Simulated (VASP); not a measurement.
# B64P64H (a cell with a defect) in VASP: single point with PBE

Aim: the single point of B64P64H (a cell with a defect) with PBE.

Everything below comes from runs of VASP 6.6.1. Logs are shortened: lines on timing, memory, paths and dates and some standing lists are left out, and cuts for length are marked.

### 1 The cell of the first run

The cell holds a defect, 129 atoms: a = 12.864 Å, b = 12.864 Å, c = 12.864 Å, α = 60.00°, β = 60.00°, γ = 60.00°.

### 2 Single point, PBE

INCAR

```
SYSTEM = B64P64H
  ALGO = Normal
  EDIFF = 1E-6
  ENCUT = 420
  GGA = PE
  GGA_COMPAT = .False.
  ISIF = 2
  ISMEAR = -1
  LASPH = .True.
  LCHARG = .False.
  LREAL = Auto
  LWAVE = .False.
  NBANDS = 326
  NELECT = 512.0
  NELM = 120
  PREC = Accurate
  SIGMA = 0.01
```

KPOINTS

```
Automatic mesh
0
Gamma
  1 1 1
  0.25 0.25 0.25
```

POSCAR

```
B64P64H
1.0
    0.0000000000      9.0961968100      9.0961968100
    9.0961968100      0.0000000000      9.0961968100
    9.0961968100      9.0961968100      0.0000000000
B P H
64 64 1
Direct
   -0.0001063324     -0.0008897853      0.0009346265
   -0.0003183911     -0.0007766040      0.2510630139
   -0.0016926649     -0.0001460827      0.5014070233
   -0.0007408603     -0.0007481321      0.7512521798
   -0.0002072037      0.2490763470      0.0010529707
   -0.0002202990      0.2490304849      0.2510476057
[... 121 lines left out ...]
    0.9372824601      0.9365931409      0.9384063552
    0.5829405654      0.6963348997      0.4483314630
```

Potentials or basis: VASP PAW PBE potentials, release 64 (B, P, H).

The run is started by

```bash
> cat potpaw_PBE.64/B/POTCAR potpaw_PBE.64/P/POTCAR potpaw_PBE.64/H/POTCAR > POTCAR
> mpirun -np 1 vasp_std > vasp.out
```

OUTCAR:

```text
SYSTEM = B64P64H
   EDIFF = 1E-6
   ENCUT = 420
   GGA = PE
   ISIF = 2
   ISMEAR = -1
   LASPH = .True.
   LREAL = Auto
   NELECT = 512.0
   NELM = 120
   PREC = Accurate

 ion  position               nearest neighbor table
   1  1.000  0.999  0.001-  80 1.97 125 1.97 116 1.97 128 1.97
   2  1.000  0.999  0.251-  77 1.97 126 1.97 113 1.97 125 1.97
   3  0.998  1.000  0.501-  78 1.96 114 1.96 127 1.97 126 1.97
   4  0.999  0.999  0.751-  79 1.97 115 1.97 128 1.97 127 1.97
   5  1.000  0.249  0.001-  68 1.97 120 1.97 113 1.97 116 1.97
   6  1.000  0.249  0.251- 117 1.97 114 1.97  65 1.97 113 1.97
[... 38 lines left out ...]
  45  0.500  0.749  0.001- 108 1.97  96 1.97  89 1.97  92 1.97
  46  0.499  0.750  0.252-  93 1.96  90 1.97  89 1.98 105 1.98
  47  0.473  0.758  0.510- 129 1.28  94 1.94  91 1.94  90 1.97 106 2.55
  48  0.500  0.750  0.751-  95 1.97 107 1.97  92 1.97  91 1.97
  49  0.750  0.999  0.001- 128 1.97 100 1.97 109 1.97 112 1.97
  50  0.750  0.999  0.251- 110 1.97 125 1.97 109 1.97  97 1.97
  51  0.749  1.000  0.501- 126 1.97 111 1.97  98 1.97 110 1.97
  52  0.749  0.999  0.751- 127 1.97  99 1.97 112 1.97 111 1.97
  53  0.750  0.249  0.001- 116 1.97 104 1.97  97 1.97 100 1.97
[... 50 lines left out ...]
 104  0.687  0.436  0.939-  41 1.97  53 1.97  60 1.97  57 1.97
 105  0.687  0.686  0.189-  58 1.96  61 1.97  46 1.98  62 1.98
 106  0.717  0.677  0.429- 129 1.51  63 1.92  59 1.94  62 1.94  47 2.55
 107  0.687  0.686  0.690-  60 1.97  63 1.97  48 1.97  64 1.97
 108  0.687  0.686  0.939-  45 1.97  57 1.97  64 1.97  61 1.97
 109  0.688  0.937  0.188-  50 1.97  49 1.97  34 1.97  62 1.97
 110  0.687  0.938  0.438-  50 1.97  63 1.97  35 1.97  51 1.97
 111  0.687  0.937  0.689-  36 1.97  64 1.97  51 1.97  52 1.97
 112  0.687  0.937  0.939-  33 1.97  61 1.97  52 1.97  49 1.97
[... 14 lines left out ...]
 127  0.936  0.937  0.689-  52 1.97  16 1.97   3 1.97   4 1.97
 128  0.937  0.937  0.938-   4 1.97  49 1.97  13 1.97   1 1.97
 129  0.583  0.696  0.448-  47 1.28 106 1.51

  LATTYP: Found a face centered cubic cell.
 ALAT       =    18.1923936200

  Lattice vectors:

 A1 = (   0.0000000000,   9.0961968100,   9.0961968100)
 A2 = (   9.0961968100,   0.0000000000,   9.0961968100)
 A3 = (   9.0961968100,   9.0961968100,   0.0000000000)

Analysis of symmetry for initial positions (statically):
=====================================================================
 Subroutine PRICEL returns:
 Original cell was already a primitive cell.

 Routine SETGRP: Setting up the symmetry group for a
 face centered cubic supercell.

 Subroutine GETGRP returns: Found  1 space group operations
 (whereof  1 operations were pure point group operations)
 out of a pool of 48 trial point group operations.

The static configuration has the point symmetry C_1 .

Analysis of symmetry for dynamics (positions and initial velocities):
=====================================================================
 Subroutine PRICEL returns:
 Original cell was already a primitive cell.

 Routine SETGRP: Setting up the symmetry group for a
 face centered cubic supercell.

 Subroutine GETGRP returns: Found  1 space group operations
 (whereof  1 operations were pure point group operations)
 out of a pool of 48 trial point group operations.

The dynamic configuration has the point symmetry C_1 .

 Subroutine INISYM returns: Found  1 space group operations
 (whereof  1 operations are pure point group operations),
 and found     1 'primitive' translations

----------------------------------------------------------------------------------------

                                     Primitive cell

  volume of cell :    1505.2531

  direct lattice vectors                    reciprocal lattice vectors
     0.000000000  9.096196810  9.096196810    -0.054968028  0.054968028  0.054968028
     9.096196810  0.000000000  9.096196810     0.054968028 -0.054968028  0.054968028
     9.096196810  9.096196810  0.000000000     0.054968028  0.054968028 -0.054968028

  length of vectors
    12.863964895 12.863964895 12.863964895     0.095207417  0.095207417  0.095207417

  position of ions in fractional coordinates (direct lattice)
     0.999893668  0.999110215  0.000934626
     0.999681609  0.999223396  0.251063014
     0.998307335  0.999853917  0.501407023
     0.999259140  0.999251868  0.751252180
     0.999792796  0.249076347  0.001052971
     0.999779701  0.249030485  0.251047606
[... 121 lines left out ...]
     0.937282460  0.936593141  0.938406355
     0.582940565  0.696334900  0.448331463

  ion indices of the primitive-cell ions
   primitive index   ion index
                 1           1
                 2           2
                 3           3
                 4           4
                 5           5
                 6           6
[... 83 lines left out ...]
                90          90
                91          91
   k-points           NKPTS =      4   k-points in BZ     NKDIM =      4   number of bands    NBANDS=    326
   number of dos      NEDOS =    301   number of ions     NIONS =    129
   total plane-waves  NPLWV = 729000
   dimension x,y,z NGX =    90 NGY =   90 NGZ =   90
   dimension x,y,z NGXF=   180 NGYF=  180 NGZF=  180
   ions per type =              64  64   1
   NGX,Y,Z   is equivalent  to a cutoff of  11.63, 11.63, 11.63 a.u.
   NGXF,Y,Z  is equivalent  to a cutoff of  23.26, 23.26, 23.26 a.u.
 SYSTEM =  B64P64H
   PREC   = accura    normal or accurate (medium, high low for compatibility)
   ISTART =      0    job   : 0-new  1-cont  2-samecut
   ICHARG =      2    charge: 1-file 2-atom 10-const
   ISPIN  =      1    spin polarized calculation?
   LNONCOLLINEAR =      F non collinear calculations
   LSORBIT =      F    spin-orbit coupling
   LASPH  =      T    aspherical Exc in radial PAW
   ENCUT  =  420.0 eV  30.87 Ry    5.56 a.u.  21.50 21.50 21.50*2*pi/ulx,y,z
   NELM   =    120;   NELMIN=  2; NELMDL= -5     # of ELM steps
   EDIFF  = 0.1E-05   stopping-criterion for ELM
   LREAL  =      T    real-space projection
   EDIFFG = 0.1E-04   stopping-criterion for IOM
   NSW    =      0    number of steps for IOM
   IBRION =     -1    ionic relax: 0-MD 1-quasi-New 2-CG
   NFREE  =      0    steps in history (QN), initial steepest desc. (CG)
   ISIF   =      2    stress and relaxation
   ISYM   =      2    0-nonsym 1-usesym 2-fastsym
   POTIM  = 0.5000    time-step for ionic-motion
   TEBEG  =    0.0;   TEEND  =   0.0 temperature during run
   PSTRESS=    0.0 pullay stress
   NELECT =     512.0000    total number of electrons
   NUPDOWN=      -1.0000    fix difference up-down
   EMIN   =  10.00;   EMAX   =-10.00  energy-range for DOS
   EFERMI =   0.00;   METHOD = LEGACY
   ISMEAR =    -1;   SIGMA  =   0.01  broadening in eV -4-tet -1-fermi 0-gaus
   EFERMI_NEDOS =   21; number of points for ismear=-14 and -15
   IALGO  =     38    algorithm
   IMIX   =      4    mixing-type and parameters
     AMIX     =   0.40;   BMIX     =  1.00
     AMIX_MAG =   1.60;   BMIX_MAG =  1.00
  volume/ion in A,a.u.               =      11.67        78.74
  Fermi-wavevector in a.u.,A,eV,Ry     =   1.142777  2.159536 17.768394  1.305940
  Thomas-Fermi vector in A             =   2.279474
   LORBIT       =      0    0 simple, 1 ext, 2 COOP (PROOUT), +10 PAW based schemes
   GGA     = PE    functional components
   LHFCALC =     F    Hartree Fock is set to
   AEXX    =    0.0000 exact exchange contribution
   IVDW    =     0    specifies the selected vdW correction
   LEPSILON=     F    determine dielectric tensor
   LRPA    =     F    only Hartree local field effects (RPA)
 non-spin polarized calculation
  energy-cutoff  :      420.00
  volume of cell :     1505.25
 maximum number of plane-waves:     29450
 NGX is ok and might be reduce to    90
   NGX = 43   NGY = 43   NGZ = 43

 number of electron     511.9999995 magnetization

 Free energy of the ion-electron system (eV)
  ---------------------------------------------------
  ext. energy  EPLUGINS =         0.00000000
  ---------------------------------------------------
  free energy    TOTEN  =      -831.24186581 eV

  energy without entropy =     -831.24186581  energy(sigma->0) =     -831.24186581

 E-fermi :   7.5211     XC(G=0): -10.8671

 val. band max:        7.2737704448   @ k =   0.0000   0.2500   0.0000
 cond. band min:       8.1425143558   @ k =   0.0000   0.0000  -0.2500
 fundamental gap:      0.8687439110
 Fermi energy:         7.5210702992

 k-point     1 :       0.2500    0.2500    0.2500
  band No.  band energies     occupation
      1      -8.0326      2.00000
      2      -7.4932      2.00000
      3      -7.2169      2.00000
      4      -7.0815      2.00000
      5      -7.0319      2.00000
      6      -6.8823      2.00000
[... 260 lines left out ...]
    267       9.4440      0.00000
    268       9.4524      0.00000

 k-point     2 :       0.2500    0.0000    0.0000
  band No.  band energies     occupation
      1      -8.0306      2.00000
      2      -7.5029      2.00000
      3      -7.2349      2.00000
      4      -7.0420      2.00000
      5      -7.0352      2.00000
      6      -6.8744      2.00000
[... 260 lines left out ...]
    267       9.4400      0.00000
    268       9.4579      0.00000

 k-point     3 :       0.0000    0.0000   -0.2500
  band No.  band energies     occupation
      1      -8.0336      2.00000
      2      -7.4919      2.00000
      3      -7.2017      2.00000
      4      -7.0907      2.00000
      5      -7.0339      2.00000
      6      -6.8871      2.00000
[... 260 lines left out ...]
    267       9.4513      0.00000
    268       9.4631      0.00000

 k-point     4 :       0.0000    0.2500    0.0000
  band No.  band energies     occupation
      1      -8.0336      2.00000
      2      -7.4917      2.00000
      3      -7.2018      2.00000
      4      -7.0907      2.00000
      5      -7.0340      2.00000
      6      -6.8873      2.00000
[... 260 lines left out ...]
    267       9.4514      0.00000
    268       9.4636      0.00000
 [bands above 268 left out]

------------------------ aborting loop because EDIFF is reached ----------------------------------------

  FORCE on cell =-STRESS in cart. coord.  units (eV):
  Direction    XX          YY          ZZ          XY          YZ          ZX
  --------------------------------------------------------------------------------------
  -------------------------------------------------------------------------------------
  Total       -2.3899125     -2.2551291     -2.2651886     -3.4144162      1.8376295     -3.3211594
  in kB       -2.5438004     -2.4003382     -2.4110455     -3.6342726      1.9559557     -3.5350109
  external PRESSURE =      -2.4517281 kB  Pullay stress =       0.0000000 kB

 VOLUME and BASIS-vectors are now :
 -----------------------------------------------------------------------------
  energy-cutoff  :      420.00
  volume of cell :     1505.25
      direct lattice vectors                 reciprocal lattice vectors
     0.000000000  9.096196810  9.096196810    -0.054968028  0.054968028  0.054968028
     9.096196810  0.000000000  9.096196810     0.054968028 -0.054968028  0.054968028
     9.096196810  9.096196810  0.000000000     0.054968028  0.054968028 -0.054968028

 POSITION                                       TOTAL-FORCE (eV/Angst)
 -----------------------------------------------------------------------------------
      9.09660      9.10373     18.18333        -0.023989     -0.036120     -0.034265
     11.37285     11.37702     18.18243        -0.027149     -0.030520     -0.033621
     13.65576     13.64170     18.17567        -0.036128     -0.025841     -0.036234
     15.92293     15.92300     18.17885        -0.032529     -0.034863     -0.035148
      2.27523      9.10389     11.35996        -0.024562     -0.032261     -0.036445
      4.54881     11.37777     11.35942        -0.031589     -0.026749     -0.038210
[... 121 lines left out ...]
     17.05536     17.06163     17.04514         0.026415      0.036448      0.038086
     10.41211      9.38065     11.63654        -0.074485      0.109372      0.109892
 -----------------------------------------------------------------------------------
    total drift:                                0.003409      0.006717     -0.010937

  FREE ENERGIE OF THE ION-ELECTRON SYSTEM (eV)
  ---------------------------------------------------
  free  energy   TOTEN  =      -831.2418658135 eV

  energy  without entropy=     -831.2418658135  energy(sigma->0) =     -831.24186581
```

It took 1.7 h on 1 thread of AMD EPYC 7R13, shared host; peak memory 1.8 GiB.

Results:

```yaml
Free_energy: -831.2419 eV
Largest_force: 0.172 eV/Å
```

Forces in eV/Å, atoms in the order of the input:
```
B   -0.024 -0.036 -0.034
B   -0.027 -0.031 -0.034
B   -0.036 -0.026 -0.036
B   -0.033 -0.035 -0.035
B   -0.025 -0.032 -0.036
B   -0.032 -0.027 -0.038
B   -0.024 -0.033 -0.057
B   -0.025 -0.033 -0.035
B   -0.030 -0.031 -0.036
B   -0.031 -0.032 -0.040
B   -0.027 -0.029 -0.027
B   -0.027 -0.032 -0.032
B   -0.021 -0.055 -0.038
B   -0.027 -0.029 -0.030
B   -0.071 -0.040 -0.038
B   -0.036 -0.035 -0.026
B   -0.023 -0.036 -0.031
B   -0.027 -0.030 -0.029
B   -0.027 -0.035 -0.042
B   -0.027 -0.035 -0.028
B   -0.024 -0.029 -0.035
B   -0.026 -0.029 -0.037
B   -0.026 -0.032 -0.034
B   -0.025 -0.032 -0.032
B   -0.024 -0.032 -0.037
B   -0.025 -0.032 -0.034
B   -0.028 -0.030 -0.029
B   -0.027 -0.028 -0.032
B   -0.022 -0.038 -0.031
B   -0.027 -0.030 -0.030
B   -0.073 -0.044 -0.042
B   -0.024 -0.044 -0.032
B   -0.025 -0.029 -0.039
B   -0.022 -0.032 -0.035
B   -0.029 -0.033 -0.031
B   -0.026 -0.032 -0.036
B   -0.021 -0.029 -0.045
B   -0.024 -0.025 -0.041
B   -0.029 -0.027 -0.041
B   -0.027 -0.026 -0.040
B   -0.022 -0.030 -0.037
B   -0.027 -0.025 -0.037
B   -0.032 -0.019 -0.029
B   -0.019 -0.028 -0.039
B   -0.026 -0.035 -0.035
B   -0.033 -0.023 -0.024
B    0.103 -0.044 -0.043
B   -0.027 -0.029 -0.036
B   -0.033 -0.032 -0.044
B   -0.030 -0.027 -0.038
B   -0.031 -0.032 -0.038
B   -0.027 -0.032 -0.042
B   -0.024 -0.030 -0.043
B   -0.031 -0.026 -0.043
B   -0.035 -0.027 -0.043
B   -0.033 -0.030 -0.044
B   -0.028 -0.030 -0.038
B   -0.031 -0.028 -0.037
B   -0.019 -0.032 -0.045
B   -0.028 -0.030 -0.035
B   -0.033 -0.032 -0.038
B   -0.018 -0.039 -0.042
B   -0.033 -0.005 -0.008
B   -0.030 -0.032 -0.038
P    0.026  0.027  0.033
P    0.026  0.033  0.050
P    0.023  0.036  0.031
P    0.022  0.034  0.031
P    0.035  0.030  0.036
P    0.030  0.039  0.041
P    0.028  0.027  0.033
P    0.025  0.029  0.033
P    0.029  0.042  0.038
P    0.086  0.029  0.026
P    0.022  0.021  0.032
P    0.025  0.051  0.034
P    0.029  0.033  0.027
P    0.025  0.033  0.020
P    0.030  0.033  0.031
P    0.022  0.037  0.032
P    0.027  0.025  0.044
P    0.027  0.028  0.040
P    0.023  0.030  0.038
P    0.018  0.028  0.039
P    0.025  0.028  0.039
P    0.032  0.036  0.048
P    0.029  0.025  0.034
P    0.027  0.033  0.039
P    0.031  0.040  0.047
P    0.067  0.028  0.029
P    0.008  0.023  0.047
P    0.025  0.037  0.033
P    0.028  0.026  0.033
P    0.010  0.044  0.025
P    0.025  0.033  0.035
P    0.023  0.032  0.036
P    0.028  0.028  0.042
P    0.034  0.030  0.040
P    0.027  0.026  0.040
P    0.028  0.032  0.045
P    0.035  0.025  0.040
P    0.034  0.037  0.042
P    0.027  0.034  0.037
P    0.027  0.032  0.041
P    0.033  0.033  0.044
P   -0.054 -0.079 -0.072
P    0.028  0.023  0.019
P    0.032  0.033  0.038
P    0.027  0.025  0.046
P    0.030  0.014  0.027
P    0.029  0.028  0.036
P    0.026  0.028  0.040
P    0.027  0.032  0.037
P    0.025  0.028  0.037
P    0.026  0.034  0.040
P    0.021  0.037  0.037
P    0.036  0.025  0.034
P    0.031  0.033  0.057
P    0.025  0.031  0.035
P    0.026  0.032  0.037
P    0.031  0.054  0.037
P    0.075  0.014  0.009
P    0.023  0.028  0.033
P    0.024  0.033  0.033
P    0.026  0.032  0.033
P    0.023  0.033  0.027
P    0.026  0.031  0.034
P    0.026  0.036  0.038
H   -0.074  0.109  0.110
```

Caveat: the cell carries a net charge on a neutralising background, which shifts energy and pressure; the cell is charged against a uniform background, so pressure and absolute levels hang on convention.
